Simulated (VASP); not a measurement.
# Si4W2Cl in VASP: relaxation of the atoms with PBE

Aim: the relaxation of the atoms of Si4W2Cl with PBE.

Everything below comes from runs of VASP 6.6.1. Logs are shortened: lines on timing, memory, paths and dates and some standing lists are left out, and cuts for length are marked.

## Step 1: The cell of the first run

The cell holds a slab with vacuum, 7 atoms: a = 3.229 Å, b = 3.229 Å, c = 21.937 Å, α = 90.00°, β = 90.00°, γ = 90.00°.

## Step 2: Relaxation of the atoms, PBE

Contents of INCAR:

```
PREC = Accurate ; ENCUT = 520
EDIFF = 1E-7 ; ISMEAR = 0
SIGMA = 0.1 ; LREAL = F
LASPH = T ; NELM = 80
ALGO = Fast ; ISIF = 2
LWAVE = F ; LCHARG = F
LDIPOL = T ; IDIPOL = 3
DIPOL = 0.5 0.5 0.363 ; GGA = PE
IBRION = 2 ; NSW = 36
EDIFFG = -0.025 ; KPAR = 4
```

Contents of KPOINTS:

```
Automatic mesh
0
Gamma
  8 8 1
```

Contents of POSCAR:

```
Si4W2Cl
1.0
    3.2290359795      0.0000000000      0.0000000000
    0.0000000000      3.2290359795      0.0000000000
    0.0000000000      0.0000000000     21.9368337387
Si W Cl
4 2 1
Selective dynamics
Direct
    0.0000000000      0.0000000000      0.1823417202  F F F
    0.0000000000      0.0000000000      0.3010024140  F F F
    0.5000000000      0.5000000000      0.3590131320  F F F
    0.5000000000      0.5000000000      0.4757675544  F F F
    0.5000000000      0.5000000000      0.2416720671  F F F
    0.0000000000      0.0000000000      0.4178417948  F F F
    0.6250000000      0.8750000000      0.5599507992  F F T
```

Potentials or basis: VASP PAW PBE potentials, release 64 (Si, W_sv, Cl).

On the command line:

```sh
> cat potpaw_PBE.64/Si/POTCAR potpaw_PBE.64/W_sv/POTCAR potpaw_PBE.64/Cl/POTCAR > POTCAR
> mpirun -np 4 vasp_std > vasp.out
```

OUTCAR:

```text
PREC = Accurate
   ENCUT = 520
   EDIFF = 1E-7
   ISMEAR = 0
   LREAL = F
   LASPH = T
   NELM = 80
   ISIF = 2
   GGA = PE
   IBRION = 2
   NSW = 36
   EDIFFG = -0.025

 ion  position               nearest neighbor table
   1  0.000  0.000  0.182-   2 2.60   5 2.63   5 2.63   5 2.63   5 2.63
   2  0.000  0.000  0.301-   6 2.56   1 2.60   3 2.61   3 2.61   3 2.61   3 2.61   5 2.63   5 2.63
                             5 2.63   5 2.63
   3  0.500  0.500  0.359-   4 2.56   5 2.57   2 2.61   2 2.61   2 2.61   2 2.61   6 2.62   6 2.62
                             6 2.62   6 2.62
   4  0.500  0.500  0.476-   7 2.24   3 2.56   6 2.61   6 2.61   6 2.61   6 2.61   7 2.77
   5  0.500  0.500  0.242-   3 2.57   1 2.63   1 2.63   1 2.63   1 2.63   2 2.63   2 2.63   2 2.63
                             2 2.63
   6  0.000  0.000  0.418-   2 2.56   4 2.61   4 2.61   4 2.61   4 2.61   3 2.62   3 2.62   3 2.62
                             3 2.62
   7  0.625  0.875  0.560-   4 2.24   4 2.77

  LATTYP: Found a simple tetragonal cell.
 ALAT       =     3.2290359795
 C/A-ratio  =     6.7936170046

  Lattice vectors:

 A1 = (   3.2290359795,   0.0000000000,   0.0000000000)
 A2 = (   0.0000000000,   3.2290359795,   0.0000000000)
 A3 = (   0.0000000000,   0.0000000000,  21.9368337387)

Analysis of symmetry for initial positions (statically):
=====================================================================
 Subroutine PRICEL returns:
 Original cell was already a primitive cell.

 Routine SETGRP: Setting up the symmetry group for a
 simple tetragonal supercell.

 Subroutine GETGRP returns: Found  1 space group operations
 (whereof  1 operations were pure point group operations)
 out of a pool of 16 trial point group operations.

The static configuration has the point symmetry C_1 .

Analysis of symmetry for dynamics (positions and initial velocities):
=====================================================================
 Subroutine PRICEL returns:
 Original cell was already a primitive cell.

 Routine SETGRP: Setting up the symmetry group for a
 simple tetragonal supercell.

 Subroutine GETGRP returns: Found  1 space group operations
 (whereof  1 operations were pure point group operations)
 out of a pool of 16 trial point group operations.

The dynamic configuration has the point symmetry C_1 .

Analysis of constrained symmetry for selective dynamics:
=====================================================================
 Subroutine PRICEL returns:
 Original cell was already a primitive cell.

 Routine SETGRP: Setting up the symmetry group for a
 simple tetragonal supercell.

 Subroutine GETGRP returns: Found  1 space group operations
 (whereof  1 operations were pure point group operations)
 out of a pool of 16 trial point group operations.

The constrained configuration has the point symmetry C_1 .

 Subroutine INISYM returns: Found  1 space group operations
 (whereof  1 operations are pure point group operations),
 and found     1 'primitive' translations

----------------------------------------------------------------------------------------

                                     Primitive cell

  volume of cell :     228.7282

  direct lattice vectors                    reciprocal lattice vectors
     3.229035979  0.000000000  0.000000000     0.309689953  0.000000000  0.000000000
     0.000000000  3.229035979  0.000000000     0.000000000  0.309689953  0.000000000
     0.000000000  0.000000000 21.936833739     0.000000000  0.000000000  0.045585430

  length of vectors
     3.229035979  3.229035979 21.936833739     0.309689953  0.309689953  0.045585430

  position of ions in fractional coordinates (direct lattice)
     0.000000000  0.000000000  0.182341720
     0.000000000  0.000000000  0.301002414
     0.500000000  0.500000000  0.359013132
     0.500000000  0.500000000  0.475767554
     0.500000000  0.500000000  0.241672067
     0.000000000  0.000000000  0.417841795
     0.625000000  0.875000000  0.559950799

  ion indices of the primitive-cell ions
   primitive index   ion index
                 1           1
                 2           2
                 3           3
                 4           4
                 5           5
                 6           6
                 7           7

----------------------------------------------------------------------------------------

 KPOINTS: Automatic mesh

Automatic generation of k-mesh.
 Grid dimensions read from file:
 generate k-points for:    8    8    1

 Generating k-lattice:

  Cartesian coordinates                     Fractional coordinates (reciprocal lattice)
     0.038711244  0.000000000  0.000000000     0.125000000  0.000000000  0.000000000
     0.000000000  0.038711244  0.000000000     0.000000000  0.125000000  0.000000000
     0.000000000  0.000000000  0.045585430     0.000000000  0.000000000  1.000000000

  Length of vectors
     0.038711244  0.038711244  0.045585430

  Shift w.r.t. Gamma in fractional coordinates (k-lattice)
     0.000000000  0.000000000  0.000000000

 Subroutine IBZKPT returns following result:
 ===========================================

 Found     34 irreducible k-points:

 Following reciprocal coordinates:
            Coordinates               Weight
  0.000000  0.000000  0.000000      1.000000
  0.125000  0.000000  0.000000      2.000000
  0.000000  0.125000  0.000000      2.000000
  0.250000  0.000000  0.000000      2.000000
  0.000000  0.250000  0.000000      2.000000
  0.375000  0.000000  0.000000      2.000000
[... 16 lines left out ...]
 -0.250000  0.250000  0.000000      2.000000
  0.375000  0.250000  0.000000      2.000000
 [... further k-points ...]
   k-points           NKPTS =     34   k-points in BZ     NKDIM =     34   number of bands    NBANDS=     30
   number of dos      NEDOS =    301   number of ions     NIONS =      7
   total plane-waves  NPLWV =  96768
   dimension x,y,z NGX =    24 NGY =   24 NGZ =  168
   dimension x,y,z NGXF=    48 NGYF=   48 NGZF=  336
   ions per type =               4   2   1
   NGX,Y,Z   is equivalent  to a cutoff of  12.36, 12.36, 12.73 a.u.
   NGXF,Y,Z  is equivalent  to a cutoff of  24.71, 24.71, 25.46 a.u.
 SYSTEM =  unknown system
   PREC   = accura    normal or accurate (medium, high low for compatibility)
   ISTART =      0    job   : 0-new  1-cont  2-samecut
   ICHARG =      2    charge: 1-file 2-atom 10-const
   ISPIN  =      1    spin polarized calculation?
   LNONCOLLINEAR =      F non collinear calculations
   LSORBIT =      F    spin-orbit coupling
   LASPH  =      T    aspherical Exc in radial PAW
   ENCUT  =  520.0 eV  38.22 Ry    6.18 a.u.   6.00  6.00 40.79*2*pi/ulx,y,z
   NELM   =     80;   NELMIN=  2; NELMDL= -5     # of ELM steps
   EDIFF  = 0.1E-06   stopping-criterion for ELM
   LREAL  =      F    real-space projection
   EDIFFG = -.3E-01   stopping-criterion for IOM
   NSW    =     36    number of steps for IOM
   IBRION =      2    ionic relax: 0-MD 1-quasi-New 2-CG
   NFREE  =      1    steps in history (QN), initial steepest desc. (CG)
   ISIF   =      2    stress and relaxation
   ISYM   =      2    0-nonsym 1-usesym 2-fastsym
   POTIM  = 0.5000    time-step for ionic-motion
   TEBEG  =    0.0;   TEEND  =   0.0 temperature during run
   PSTRESS=    0.0 pullay stress
   NELECT =      51.0000    total number of electrons
   NUPDOWN=      -1.0000    fix difference up-down
   EMIN   =  10.00;   EMAX   =-10.00  energy-range for DOS
   EFERMI =   0.00;   METHOD = LEGACY
   ISMEAR =     0;   SIGMA  =   0.10  broadening in eV -4-tet -1-fermi 0-gaus
   EFERMI_NEDOS =   21; number of points for ismear=-14 and -15
   IALGO  =     68    algorithm
   IMIX   =      4    mixing-type and parameters
     AMIX     =   0.40;   BMIX     =  1.00
     AMIX_MAG =   1.60;   BMIX_MAG =  1.00
  volume/ion in A,a.u.               =      32.68       220.50
  Fermi-wavevector in a.u.,A,eV,Ry     =   0.992716  1.875961 13.408336  0.985485
  Thomas-Fermi vector in A             =   2.124547
   LORBIT       =      0    0 simple, 1 ext, 2 COOP (PROOUT), +10 PAW based schemes
   GGA     = PE    functional components
   LHFCALC =     F    Hartree Fock is set to
   AEXX    =    0.0000 exact exchange contribution
   IVDW    =     0    specifies the selected vdW correction
   LEPSILON=     F    determine dielectric tensor
   LRPA    =     F    only Hartree local field effects (RPA)
 conjugate gradient relaxation of ions
 non-spin polarized calculation
 RMM-DIIS sequential band-by-band and
 Gauss-broadening in eV      SIGMA  =   0.10
  energy-cutoff  :      520.00
  volume of cell :      228.73
 maximum number of plane-waves:      6214
   NGX = 13   NGY = 13   NGZ = 81

 dipolmoment           0.000000      0.000000     -0.141880 electrons x Angstroem

--------------------------------------- Ionic step        1  -------------------------------------------

 number of electron      50.9999998 magnetization

 Free energy of the ion-electron system (eV)
  ---------------------------------------------------
  ext. energy  EPLUGINS =         0.00000000
  ---------------------------------------------------
  free energy    TOTEN  =       -49.61708822 eV

  energy without entropy =      -49.59749641  energy(sigma->0) =      -49.60729232

------------------------ aborting loop because EDIFF is reached ----------------------------------------

  FORCE on cell =-STRESS in cart. coord.  units (eV):
  Direction    XX          YY          ZZ          XY          YZ          ZX
  --------------------------------------------------------------------------------------
  -------------------------------------------------------------------------------------
  Total        0.5849918     -1.3823007      0.6210074     -0.3203927     -1.4024503     -0.3280424
  in kB        4.0977048     -9.6826311      4.3499836     -2.2442614     -9.8237734     -2.2978459
  external PRESSURE =      -0.4116476 kB  Pullay stress =       0.0000000 kB
[... 69 lines left out ...]
--------------------------------------- Ionic step        3  -------------------------------------------

 number of electron      50.9999999 magnetization

 dipolmoment           0.000000      0.000000      0.060912 electrons x Angstroem

 Free energy of the ion-electron system (eV)
  ---------------------------------------------------
  ext. energy  EPLUGINS =         0.00000000
  ---------------------------------------------------
  free energy    TOTEN  =       -49.61781754 eV

  energy without entropy =      -49.59827064  energy(sigma->0) =      -49.60804409

 E-fermi :   1.8567     XC(G=0):  -6.1351

 val. band max:        1.8505344373   @ k =  -0.2500   0.5000   0.0000
 cond. band min:       1.8700621516   @ k =   0.3750   0.2500   0.0000
 fundamental gap:      0.0195277143
 Fermi energy:         1.8567199738

 k-point     1 :       0.0000    0.0000    0.0000
  band No.  band energies     occupation
      1     -72.0219      2.00000
      2     -71.8681      2.00000
      3     -36.2879      2.00000
      4     -36.2548      2.00000
      5     -36.2130      2.00000
      6     -36.1210      2.00000
[... 781 lines left out ...]
     29       3.8409      0.00000
     30       4.5956      0.00000

 [... further k-points ...]

------------------------ aborting loop because EDIFF is reached ----------------------------------------

 vacuum level on the upper side and lower side of the slab       (xc-potential included)         0.396        -0.653

  FORCE on cell =-STRESS in cart. coord.  units (eV):
  Direction    XX          YY          ZZ          XY          YZ          ZX
  --------------------------------------------------------------------------------------
  -------------------------------------------------------------------------------------
  Total        0.5724474     -1.4258055      0.3664442     -0.3244086     -1.4337801     -0.3610358
  in kB        4.0098344     -9.9873703      2.5668398     -2.2723920    -10.0432300     -2.5289552
  external PRESSURE =      -1.1368987 kB  Pullay stress =       0.0000000 kB
[... 22 lines left out ...]
  FREE ENERGIE OF THE ION-ELECTRON SYSTEM (eV)
  ---------------------------------------------------
  free  energy   TOTEN  =       -49.6178175391 eV

  energy  without entropy=      -49.5982706434  energy(sigma->0) =      -49.60804409

 reached required accuracy - stopping structural energy minimisation

 vacuum level on the upper side and lower side of the slab         7.256         6.180
```

Wall time 5 min (4 MPI ranks of Oxide Virtual Turin-like, shared host); peak memory 0.43 GiB.

Results:

* Free energy: -49.6178 eV
* Energy gained by relaxing: 0.1 meV/atom
* Ionic steps: 3
* Band gap on the k mesh: zero (an odd number of electrons rules out a gap without spin polarisation)

The path:
```
step  energy change (eV)  largest force on free atoms (eV/Å)  pressure (GPa)
   1              0.0000                              0.1177           -0.04
   2             -0.0005                              0.0642           -0.07
   3             -0.0007                              0.0066           -0.11
```

Final structure:
```cif
data_structure
_symmetry_space_group_name_H-M 'P 1'
_symmetry_Int_Tables_number 1
_cell_length_a 3.2290
_cell_length_b 3.2290
_cell_length_c 21.9368
_cell_angle_alpha 90.000
_cell_angle_beta 90.000
_cell_angle_gamma 90.000
_cell_volume 228.73
loop_
_atom_site_label
_atom_site_type_symbol
_atom_site_fract_x
_atom_site_fract_y
_atom_site_fract_z
_atom_site_occupancy
Si1 Si 0.00000 0.00000 0.18234 1
Si2 Si 0.00000 0.00000 0.30100 1
Si3 Si 0.50000 0.50000 0.35901 1
Si4 Si 0.50000 0.50000 0.47577 1
W1 W 0.50000 0.50000 0.24167 1
W2 W 0.00000 0.00000 0.41784 1
Cl1 Cl 0.62500 0.87500 0.56056 1
```

Caveat: spin-orbit coupling is left out, which moves the levels of the heavy elements; an odd number of electrons without spin polarisation forces a metal; a magnetic or distorted state may lie lower.
